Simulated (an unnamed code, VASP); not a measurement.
## Two plane-wave programs on CaF2

The input INCAR:

```
PREC = Accurate
ENCUT = 520
EDIFF = 1E-7
ISMEAR = 0
SIGMA = 0.05
LREAL = False
LASPH = True
NELM = 100
ALGO = Normal
ISIF = 2
LWAVE = False
LCHARG = False
GGA = PE
NBANDS = 19
```

File KPOINTS:

```
regular mesh
0
Gamma
  8 8 8
```

File POSCAR:

```
CaF2
1.0
    0.0000000000      2.6220000000      2.9497500000
    2.6220000000      0.0000000000      2.9497500000
    2.6220000000      2.6220000000      0.0000000000
Ca F
1 2
Direct
    0.0000000000      0.0000000000      0.0000000000
    0.2500000000      0.2500000000      0.2500000000
    0.7500000000      0.7500000000      0.7500000000
```

Input for the unnamed code:

```yaml
crystal:
  lattice:
    - [0.0, 2.622, 2.94975]
    - [2.622, 0.0, 2.94975]
    - [2.622, 2.622, 0.0]
  atoms:
    - { symbol: Ca, position: [0.0, 0.0, 0.0] }
    - { symbol: F, position: [0.25, 0.25, 0.25] }
    - { symbol: F, position: [0.75, 0.75, 0.75] }
basis:
  ecutwfc: 420
kpoints:
  mp_grid: { grid: [8, 8, 8] }
hamiltonian:
  xc: pbe
scf:
  occupations: { method: gaussian, width: 0.05 }
output:
  forces: true
  stress: true
  eigenvalues: true
  write_density: true
  write_potential: true
  elf: true
  volumetric_format: npy
```

Change from the starting cell: strain -0.040 along x and y, +0.080 along z, atoms carried along.

Alike in both runs: task single point; functional PBE; k mesh 8 × 8 × 8; occupations gaussian, width 0.05 eV; no spin polarisation.

|  | VASP | unnamed code |
| --- | --- | --- |
| version | VASP 6.6.1 | unnamed code |
| potentials or method | VASP PAW PBE potentials, release 64 (Ca_sv, F), cutoff 520 eV | scalar-relativistic, plane waves, PAW |
| valence electrons in the cell | 24 | 24 |

|  | VASP | unnamed code | unnamed code less VASP |
| --- | --- | --- | --- |
| gap on the k mesh at the Fermi level (eV) | 6.69 | 6.72 | +0.023 |
| least direct gap on the mesh (eV) | 6.93 | 6.95 | +0.022 |
| pressure (GPa) | 2.8 | 2.6 | -0.27 |
| traceless stress, the component that is largest in VASP (GPa) | -9.63 | -9.73 | -0.096 |

Run times:

- unnamed code: 1.3 s of wall time on 1 thread of an Intel Xeon 6975P-C (Granite Rapids), started by `dft run input.yaml --threads 1 --pin off --max-ram 2560MiB --backend cpu --events-out ev --progress --plain --runs-dir out`.

Each run was timed once on a host shared with other jobs, which can slow it. A run may also have computed things that aren't shown. The unnamed code was a development build.
